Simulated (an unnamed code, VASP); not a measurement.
## CaF: VASP beside the unnamed code

```
CELL_PARAMETERS angstrom
5.33490 0.00000 0.00000
0.00000 5.33490 0.00000
0.00000 0.00000 7.59514
ATOMIC_POSITIONS crystal
Ca 0.50000 0.50000 0.00000
Ca 0.00000 0.00000 0.00000
F 0.50000 0.50000 0.73368
F 0.50000 0.50000 0.26632
```

Alike in both runs: functional PBE; k mesh 4 × 4 × 4; occupations gaussian, width 0.1 eV; no spin polarisation.

The unnamed code relaxed the structure, and its values are those at the end. VASP's run is a single point on that final structure, the one shown.

|  | VASP | unnamed code |
| --- | --- | --- |
| version | VASP 6.6.1 | unnamed code |
| potentials or method | VASP PAW PBE potentials, release 64 (Ca_sv, F_h) | scalar-relativistic, plane waves, PAW |
| plane-wave cutoff (eV) | 1350 | 420 |
| valence electrons in the cell | 34 | 34 |

```csv
,VASP,unnamed code,unnamed code less VASP
gap on the k mesh at the Fermi level (eV),none,none,-
pressure (GPa),0.4,0.3,-0.05
rms of the force components (eV/Å),0.050,0.001,-0.0494
```

A gap of «none» marks a metal or a gap that the smearing closes.

How long it took:

- unnamed code: 30 s of wall time on 1 thread of an AMD EPYC 9R14 (Zen 4), started by `dft run input.yaml --threads 1 --pin off --max-ram 2560MiB --backend cpu --events-out ev --progress --plain --runs-dir out`.

Each run was timed once on a shared host, so it is rough. The unnamed code's time covers its whole relaxation, of 19 steps. The unnamed code was a development build.
